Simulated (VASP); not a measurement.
# Rb2CdInCl6 (Fm-3m) in VASP: single point with PBE

Aim: the single point of Rb2CdInCl6 with PBE.

Program: VASP 6.6.1. These are calculated values, not measurements. Logs are shortened: lines on timing, memory, paths and dates and some standing lists are left out, and cuts for length are marked.

## (1) The cell of the first run

It takes space group Fm-3m (No. 225, cubic). Conventional cell: a = 10.514 Å, b = 10.514 Å, c = 10.514 Å, α = 90.00°, β = 90.00°, γ = 90.00°. Within 3.3 Å of In (site symmetry m-3m) lie 6 Cl at 2.51 Å. Within 4.9 Å of Rb (site symmetry -43m) lie 12 Cl at 3.72 Å and 4 In at 4.55 Å and 4 Cd at 4.55 Å. Cl (site symmetry 4mm) has 1 In at 2.51 Å and 1 Cd at 2.75 Å within 3.3 Å. Cd (site symmetry m-3m) has 6 Cl at 2.75 Å within 3.6 Å.

## (2) Single point, PBE

Contents of INCAR:

```
  PREC = Accurate
  ENCUT = 500
  EDIFF = 1E-6
  ISMEAR = 1
  SIGMA = 0.0505
  LREAL = F
  LASPH = T
  NELM = 120
  ALGO = Normal
  ISIF = 2
  LWAVE = F
  LCHARG = F
  GGA = PE
  NBANDS = 54
  GGA_COMPAT = F
```

Contents of KPOINTS:

```
Automatic mesh
0
Gamma
  4 4 4
```

Contents of POSCAR:

```
Rb2CdInCl6
1.0
    0.0000000000      5.2567920000      5.2567920000
    5.2567920000      0.0000000000      5.2567920000
    5.2567920000      5.2567920000      0.0000000000
In Rb Cl Cd
1 2 6 1
Direct
    0.5000000000      0.5000000000      0.5000000000
    0.2500000000      0.2500000000      0.2500000000
    0.7500000000      0.7500000000      0.7500000000
    0.7385900000      0.2614100000      0.2614100000
    0.2614100000      0.7385900000      0.2614100000
    0.2614100000      0.7385900000      0.7385900000
    0.7385900000      0.2614100000      0.7385900000
    0.2614100000      0.2614100000      0.7385900000
    0.7385900000      0.7385900000      0.2614100000
    0.0000000000      0.0000000000      0.0000000000
```

Potentials or basis: VASP PAW PBE potentials, release 64 (In_d, Rb_sv, Cl, Cd).

The run is started by

```sh
$ cat potpaw_PBE.64/In_d/POTCAR potpaw_PBE.64/Rb_sv/POTCAR potpaw_PBE.64/Cl/POTCAR potpaw_PBE.64/Cd/POTCAR > POTCAR
$ mpirun -np 1 vasp_std > vasp.out
```

OUTCAR:

```text
PREC = Accurate
   ENCUT = 500
   EDIFF = 1E-6
   ISMEAR = 1
   LREAL = F
   LASPH = T
   NELM = 120
   ISIF = 2
   GGA = PE

 ion  position               nearest neighbor table
   1  0.500  0.500  0.500-   4 2.51   5 2.51   6 2.51   7 2.51   8 2.51   9 2.51   2 4.55   2 4.55
                             2 4.55   3 4.55   3 4.55   3 4.55   3 4.55   2 4.55
   2  0.250  0.250  0.250-   4 3.72   5 3.72   8 3.72   6 3.72   7 3.72   8 3.72   5 3.72   6 3.72
                             9 3.72   4 3.72   7 3.72   9 3.72  10 4.55  10 4.55   1 4.55  10 4.55
   3  0.750  0.750  0.750-   5 3.72   6 3.72   8 3.72   4 3.72   7 3.72   8 3.72   4 3.72   5 3.72
                             9 3.72   6 3.72   7 3.72   9 3.72   1 4.55   1 4.55   1 4.55  10 4.55
   4  0.739  0.261  0.261-   1 2.51  10 2.75   2 3.72   2 3.72   3 3.72   3 3.72
   5  0.261  0.739  0.261-   1 2.51  10 2.75   2 3.72   2 3.72   3 3.72   3 3.72
   6  0.261  0.739  0.739-   1 2.51  10 2.75   2 3.72   3 3.72   2 3.72   3 3.72
   7  0.739  0.261  0.739-   1 2.51  10 2.75   2 3.72   3 3.72   2 3.72   3 3.72
   8  0.261  0.261  0.739-   1 2.51  10 2.75   2 3.72   2 3.72   3 3.72   3 3.72
   9  0.739  0.739  0.261-   1 2.51  10 2.75   2 3.72   3 3.72   2 3.72   3 3.72
  10  0.000  0.000  0.000-   4 2.75   5 2.75   6 2.75   7 2.75   8 2.75   9 2.75   3 4.55   3 4.55
                             3 4.55   2 4.55   2 4.55   2 4.55   3 4.55   2 4.55

  LATTYP: Found a face centered cubic cell.
 ALAT       =    10.5135840000

  Lattice vectors:

 A1 = (   0.0000000000,   5.2567920000,   5.2567920000)
 A2 = (   5.2567920000,   0.0000000000,   5.2567920000)
 A3 = (   5.2567920000,   5.2567920000,   0.0000000000)

Analysis of symmetry for initial positions (statically):
=====================================================================
 Subroutine PRICEL returns:
 Original cell was already a primitive cell.

 Routine SETGRP: Setting up the symmetry group for a
 face centered cubic supercell.

 Subroutine GETGRP returns: Found 48 space group operations
 (whereof 48 operations were pure point group operations)
 out of a pool of 48 trial point group operations.

The static configuration has the point symmetry O_h .

Analysis of symmetry for dynamics (positions and initial velocities):
=====================================================================
 Subroutine PRICEL returns:
 Original cell was already a primitive cell.

 Routine SETGRP: Setting up the symmetry group for a
 face centered cubic supercell.

 Subroutine GETGRP returns: Found 48 space group operations
 (whereof 48 operations were pure point group operations)
 out of a pool of 48 trial point group operations.

The dynamic configuration has the point symmetry O_h .

 Subroutine INISYM returns: Found 48 space group operations
 (whereof 48 operations are pure point group operations),
 and found     1 'primitive' translations

----------------------------------------------------------------------------------------

                                     Primitive cell

  volume of cell :     290.5309

  direct lattice vectors                    reciprocal lattice vectors
     0.000000000  5.256792000  5.256792000    -0.095115044  0.095115044  0.095115044
     5.256792000  0.000000000  5.256792000     0.095115044 -0.095115044  0.095115044
     5.256792000  5.256792000  0.000000000     0.095115044  0.095115044 -0.095115044

  length of vectors
     7.434226541  7.434226541  7.434226541     0.164744088  0.164744088  0.164744088

  position of ions in fractional coordinates (direct lattice)
     0.500000000  0.500000000  0.500000000
     0.250000000  0.250000000  0.250000000
     0.750000000  0.750000000  0.750000000
     0.738590000  0.261410000  0.261410000
     0.261410000  0.738590000  0.261410000
     0.261410000  0.738590000  0.738590000
     0.738590000  0.261410000  0.738590000
     0.261410000  0.261410000  0.738590000
     0.738590000  0.738590000  0.261410000
     0.000000000  0.000000000  0.000000000

  ion indices of the primitive-cell ions
   primitive index   ion index
                 1           1
                 2           2
                 3           3
                 4           4
                 5           5
                 6           6
                 7           7
                 8           8
                 9           9
                10          10

----------------------------------------------------------------------------------------

 KPOINTS: Automatic mesh

Automatic generation of k-mesh.
 Grid dimensions read from file:
 generate k-points for:    4    4    4

 Generating k-lattice:

  Cartesian coordinates                     Fractional coordinates (reciprocal lattice)
    -0.023778761  0.023778761  0.023778761     0.250000000  0.000000000  0.000000000
     0.023778761 -0.023778761  0.023778761     0.000000000  0.250000000  0.000000000
     0.023778761  0.023778761 -0.023778761     0.000000000  0.000000000  0.250000000

  Length of vectors
     0.041186022  0.041186022  0.041186022

  Shift w.r.t. Gamma in fractional coordinates (k-lattice)
     0.000000000  0.000000000  0.000000000

 Subroutine IBZKPT returns following result:
 ===========================================

 Found      8 irreducible k-points:

 Following reciprocal coordinates:
            Coordinates               Weight
  0.000000  0.000000  0.000000      1.000000
  0.250000  0.000000  0.000000      8.000000
  0.500000  0.000000  0.000000      4.000000
  0.250000  0.250000  0.000000      6.000000
  0.500000  0.250000  0.000000     24.000000
 -0.250000  0.250000  0.000000     12.000000
  0.500000  0.500000  0.000000      3.000000
 -0.250000  0.500000  0.250000      6.000000
   k-points           NKPTS =      8   k-points in BZ     NKDIM =      8   number of bands    NBANDS=     54
   number of dos      NEDOS =    301   number of ions     NIONS =     10
   total plane-waves  NPLWV = 157464
   dimension x,y,z NGX =    54 NGY =   54 NGZ =   54
   dimension x,y,z NGXF=   108 NGYF=  108 NGZF=  108
   ions per type =               1   2   6   1
   NGX,Y,Z   is equivalent  to a cutoff of  12.08, 12.08, 12.08 a.u.
   NGXF,Y,Z  is equivalent  to a cutoff of  24.15, 24.15, 24.15 a.u.
 SYSTEM =  unknown system
   PREC   = accura    normal or accurate (medium, high low for compatibility)
   ISTART =      0    job   : 0-new  1-cont  2-samecut
   ICHARG =      2    charge: 1-file 2-atom 10-const
   ISPIN  =      1    spin polarized calculation?
   LNONCOLLINEAR =      F non collinear calculations
   LSORBIT =      F    spin-orbit coupling
   LASPH  =      T    aspherical Exc in radial PAW
   ENCUT  =  500.0 eV  36.75 Ry    6.06 a.u.  13.55 13.55 13.55*2*pi/ulx,y,z
   NELM   =    120;   NELMIN=  2; NELMDL= -5     # of ELM steps
   EDIFF  = 0.1E-05   stopping-criterion for ELM
   LREAL  =      F    real-space projection
   EDIFFG = 0.1E-04   stopping-criterion for IOM
   NSW    =      0    number of steps for IOM
   IBRION =     -1    ionic relax: 0-MD 1-quasi-New 2-CG
   NFREE  =      0    steps in history (QN), initial steepest desc. (CG)
   ISIF   =      2    stress and relaxation
   ISYM   =      2    0-nonsym 1-usesym 2-fastsym
   POTIM  = 0.5000    time-step for ionic-motion
   TEBEG  =    0.0;   TEEND  =   0.0 temperature during run
   PSTRESS=    0.0 pullay stress
   NELECT =      85.0000    total number of electrons
   NUPDOWN=      -1.0000    fix difference up-down
   EMIN   =  10.00;   EMAX   =-10.00  energy-range for DOS
   EFERMI =   0.00;   METHOD = LEGACY
   ISMEAR =     1;   SIGMA  =   0.05  broadening in eV -4-tet -1-fermi 0-gaus
   EFERMI_NEDOS =   21; number of points for ismear=-14 and -15
   IALGO  =     38    algorithm
   IMIX   =      4    mixing-type and parameters
     AMIX     =   0.40;   BMIX     =  1.00
     AMIX_MAG =   1.60;   BMIX_MAG =  1.00
  volume/ion in A,a.u.               =      29.05       196.06
  Fermi-wavevector in a.u.,A,eV,Ry     =   1.086802  2.053758 16.070360  1.181138
  Thomas-Fermi vector in A             =   2.222947
   LORBIT       =      0    0 simple, 1 ext, 2 COOP (PROOUT), +10 PAW based schemes
   GGA     = PE    functional components
   LHFCALC =     F    Hartree Fock is set to
   AEXX    =    0.0000 exact exchange contribution
   IVDW    =     0    specifies the selected vdW correction
   LEPSILON=     F    determine dielectric tensor
   LRPA    =     F    only Hartree local field effects (RPA)
 non-spin polarized calculation
 Methfessel and Paxton  Order N= 1 SIGMA  =   0.05
  energy-cutoff  :      500.00
  volume of cell :      290.53
 maximum number of plane-waves:      7424
   NGX = 27   NGY = 27   NGZ = 27

 number of electron      85.0000014 magnetization

 Free energy of the ion-electron system (eV)
  ---------------------------------------------------
  ext. energy  EPLUGINS =         0.00000000
  ---------------------------------------------------
  free energy    TOTEN  =       -29.75748953 eV

  energy without entropy =      -29.75765468  energy(sigma->0) =      -29.75754458

 E-fermi :   3.2432     XC(G=0):  -8.2102

 val. band max:        3.1984642984   @ k =   0.5000   0.0000   0.0000
 cond. band min:       3.2785681951   @ k =   0.5000   0.2500   0.0000
 fundamental gap:      0.0801038967
 Fermi energy:         3.2432249634

 k-point     1 :       0.0000    0.0000    0.0000
  band No.  band energies     occupation
      1     -24.8081      2.00000
      2     -24.8055      2.00000
      3     -13.8429      2.00000
      4     -13.7893      2.00000
      5     -13.7893      2.00000
      6     -13.2852      2.00000
[... 46 lines left out ...]
     53       7.6636      0.00000
     54       7.6636      0.00000

 k-point     2 :       0.2500    0.0000    0.0000
  band No.  band energies     occupation
      1     -24.8076      2.00000
      2     -24.8058      2.00000
      3     -13.7965      2.00000
      4     -13.7965      2.00000
      5     -13.7956      2.00000
      6     -13.3536      2.00000
[... 46 lines left out ...]
     53       7.9654      0.00000
     54       7.9654      0.00000

 k-point     3 :       0.5000    0.0000    0.0000
  band No.  band energies     occupation
      1     -24.8067      2.00000
      2     -24.8067      2.00000
      3     -13.8035      2.00000
      4     -13.8035      2.00000
      5     -13.7280      2.00000
      6     -13.4421      2.00000
[... 46 lines left out ...]
     53       8.2852      0.00000
     54       8.3048      0.00000

 k-point     4 :       0.2500    0.2500    0.0000
  band No.  band energies     occupation
      1     -24.8076      2.00000
      2     -24.8059      2.00000
      3     -13.8398      2.00000
      4     -13.7880      2.00000
      5     -13.7634      2.00000
      6     -13.3106      2.00000
[... 46 lines left out ...]
     53       8.1298      0.00000
     54       8.1298      0.00000

 k-point     5 :       0.5000    0.2500    0.0000
  band No.  band energies     occupation
      1     -24.8070      2.00000
      2     -24.8064      2.00000
      3     -13.8459      2.00000
      4     -13.7954      2.00000
      5     -13.7213      2.00000
      6     -13.3651      2.00000
[... 46 lines left out ...]
     53       8.3656      0.00000
     54       8.4414      0.00000

 k-point     6 :      -0.2500    0.2500    0.0000
  band No.  band energies     occupation
      1     -24.8071      2.00000
      2     -24.8063      2.00000
      3     -13.8207      2.00000
      4     -13.8035      2.00000
      5     -13.7385      2.00000
      6     -13.3740      2.00000
[... 46 lines left out ...]
     53       8.3001      0.00000
     54       8.3373      0.00000

 k-point     7 :       0.5000    0.5000    0.0000
  band No.  band energies     occupation
      1     -24.8071      2.00000
      2     -24.8063      2.00000
      3     -13.8811      2.00000
      4     -13.7867      2.00000
      5     -13.7095      2.00000
      6     -13.2981      2.00000
[... 46 lines left out ...]
     53       8.3393      0.00000
     54       8.5617      0.00000

 k-point     8 :      -0.2500    0.5000    0.2500
  band No.  band energies     occupation
      1     -24.8067      2.00000
      2     -24.8067      2.00000
      3     -13.8559      2.00000
      4     -13.7992      2.00000
      5     -13.7108      2.00000
      6     -13.3225      2.00000
[... 46 lines left out ...]
     53       8.1627      0.00000
     54       8.4249      0.00000

------------------------ aborting loop because EDIFF is reached ----------------------------------------

  FORCE on cell =-STRESS in cart. coord.  units (eV):
  Direction    XX          YY          ZZ          XY          YZ          ZX
  --------------------------------------------------------------------------------------
  -------------------------------------------------------------------------------------
  Total        4.7255734      4.7255734      4.7255734      0.0000000      0.0000000     -0.0000000
  in kB       26.0598986     26.0598986     26.0598986      0.0000000      0.0000000     -0.0000000
  external PRESSURE =      26.0598986 kB  Pullay stress =       0.0000000 kB

 VOLUME and BASIS-vectors are now :
 -----------------------------------------------------------------------------
  energy-cutoff  :      500.00
  volume of cell :      290.53
      direct lattice vectors                 reciprocal lattice vectors
     0.000000000  5.256792000  5.256792000    -0.095115044  0.095115044  0.095115044
     5.256792000  0.000000000  5.256792000     0.095115044 -0.095115044  0.095115044
     5.256792000  5.256792000  0.000000000     0.095115044  0.095115044 -0.095115044

 POSITION                                       TOTAL-FORCE (eV/Angst)
 -----------------------------------------------------------------------------------
      5.25679      5.25679      5.25679         0.000000      0.000000     -0.000000
      2.62840      2.62840      2.62840        -0.000000     -0.000000      0.000000
      7.88519      7.88519      7.88519        -0.000000      0.000000     -0.000000
      2.74836      5.25679      5.25679        -0.701220      0.000000      0.000000
      5.25679      2.74836      5.25679         0.000000     -0.701220      0.000000
      7.76523      5.25679      5.25679         0.701220      0.000000      0.000000
      5.25679      7.76523      5.25679         0.000000      0.701220      0.000000
      5.25679      5.25679      2.74836         0.000000      0.000000     -0.701220
      5.25679      5.25679      7.76523         0.000000      0.000000      0.701220
      0.00000      0.00000      0.00000         0.000000      0.000000     -0.000000
 -----------------------------------------------------------------------------------
    total drift:                                0.000000      0.000000      0.000000

  FREE ENERGIE OF THE ION-ELECTRON SYSTEM (eV)
  ---------------------------------------------------
  free  energy   TOTEN  =       -29.7574895329 eV

  energy  without entropy=      -29.7576546784  energy(sigma->0) =      -29.75754458
```

Wall time 3.1 min (1 thread of Intel Xeon 8481C, shared host); peak memory 0.47 GiB.

What came out:

```yaml
Free_energy: -29.7575 eV
Pressure: 2.6 GPa
Largest_force: 0.701 eV/Å
Band_gap_on_the_k_mesh: zero (an odd number of electrons rules out a gap without spin polarisation)
```

Forces in eV/Å, atoms in the order of the input:
```
In   0.000  0.000  0.000
Rb   0.000  0.000  0.000
Rb   0.000  0.000  0.000
Cl  -0.701  0.000  0.000
Cl   0.000 -0.701  0.000
Cl   0.701  0.000  0.000
Cl   0.000  0.701  0.000
Cl   0.000  0.000 -0.701
Cl   0.000  0.000  0.701
Cd   0.000  0.000  0.000
```

Levels at points of the mesh, in eV from the Fermi level:
| k point | band 40 | band 41 | band 42 | band 43 | band 44 | band 45 | band 46 | band 47 |
| --- | --- | --- | --- | --- | --- | --- | --- | --- |
| (0.00, 0.00, 0.00) | -3.65 | -3.65 | -3.65 | -2.30 | 1.87 | 2.45 | 2.45 | 2.45 |
| (0.50, 0.00, 0.00) | -3.87 | -3.86 | -3.86 | -0.04 | 0.22 | 3.17 | 3.40 | 4.07 |
| (0.50, 0.50, 0.00) | -4.18 | -3.82 | -3.66 | 0.28 | 1.99 | 3.43 | 3.43 | 3.47 |

Caveat: spin-orbit coupling is left out, which moves the levels of the heavy elements; an odd number of electrons without spin polarisation forces a metal; a magnetic or distorted state may lie lower.

The gap in the log of VASP goes by the Fermi energy; the results here count the filled bands.